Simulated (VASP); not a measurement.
Runs of VASP 6.6.1 on Lu. The structure is that of space group P6_3/mmc (No. 194), or close to it. The cells are those of the table. 

```tsv
cell	gap on the mesh (eV)	pressure (GPa)
a = 3.498, b = 3.498, c = 5.548 Å, angles 90.0, 90.0, 120.0°, 2 atoms	none	-2.9
a = 3.545, b = 3.545, c = 5.567 Å, angles 90.0, 90.0, 120.0°, 2 atoms	none	-3.8
a = 3.510, b = 3.510, c = 5.678 Å, angles 90.0, 90.0, 120.0°, 2 atoms	none	-3.8
a = 3.533, b = 3.533, c = 5.603 Å, angles 90.0, 90.0, 120.0°, 2 atoms	none	(a)
a = 3.510, b = 3.510, c = 5.622 Å, angles 90.0, 90.0, 120.0°, 2 atoms	none	-3.4
```

Alike in all rows: task single point; level PBEsol; potentials or basis VASP PAW PBE potentials, release 64 (Lu); no spin polarisation; k mesh 13 × 13 × 8; cutoff (eV) 520; smearing fermi-dirac 0.03 eV.

Problem. Estimate the missing entries.

Solution. (a) -4.0.

Caveats: the PAW data sets were made with another functional, which shifts forces and pressure a little; spin-orbit coupling is left out, which moves the levels of the heavy elements; the cell stands under tension (at least some runs).

A k mesh can miss the band edges, and the runs leave out spin-orbit coupling on Lu.

A gap of «none» marks levels without a gap at the run's occupations.

Run times: 5 timed runs behind this (PBEsol single point; inputs of 2 atoms) needed 83 to 96 s of wall time each (median 92 s), on one MPI rank of Intel Xeon 6975P-C (Granite Rapids). Launch command: `mpirun -np 1 vasp_std > vasp.out`. The hosts were shared with other jobs.
